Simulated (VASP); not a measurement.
Mo: relaxation of cell and atoms with PBE

Mo:

```
Mo
1.0
    -1.58159    1.58159    1.58159
     1.58159   -1.58159    1.58159
     1.58159    1.58159   -1.58159
Mo
1
Cartesian
  0.0000 0.0000 0.0000
```

```
Program                : VASP 6.6.1
Task                   : relaxation of cell and atoms
Functional             : PBE
Potentials or basis    : VASP PAW PBE potentials, release 64 (Mo_sv)
Cutoff                 : 500 eV
k mesh                 : 18 × 18 × 18
Occupations            : gaussian, width 0.1 eV
Spin                   : no spin polarisation
Dipole correction      : no
Further INCAR settings : ALGO = Normal; EDIFF = 1e-07; IBRION = 2; EDIFFG = -0.002; NSW = 100; ISIF = 3
```

- Relaxed volume: 15.82 Å³/atom
- Relaxed cell: a = 2.739 Å, b = 2.739 Å, c = 2.739 Å, α = 109.47°, β = 109.47°, γ = 109.47°
- Space group after relaxing (to 0.1 Å): Im-3m (No. 229)
- Energy gained by relaxing: 0.0 meV/atom
- Ionic steps: 3
- Pressure after relaxing: 0.0 GPa
- Band gap on the k mesh: zero (bands 7 and 8 overlap by 5.26 eV)

Final structure:
```xyz
1
Lattice="-1.5813 1.5813 1.5813 1.5813 -1.5813 1.5813 1.5813 1.5813 -1.5813" Properties=species:S:1:pos:R:3 pbc="T T T"
Mo    0.0000    0.0000    0.0000
```

Levels at points of the mesh, in eV from the Fermi level:
```
           k point  band 5  band 6  band 7  band 8  band 9  band 10
(0.00, 0.00, 0.00)   -7.21   -1.36   -1.36   -1.36    1.62     1.62
(0.50, 0.00, 0.00)   -5.27   -3.36    1.57    1.65    2.27     4.64
(0.50, 0.50, 0.50)   -5.37   -5.37    3.90    3.90    3.90     8.96
```

Run time: 41 s on 1 thread of Intel Xeon 8481C, on a shared host, peak memory 0.15 GiB.
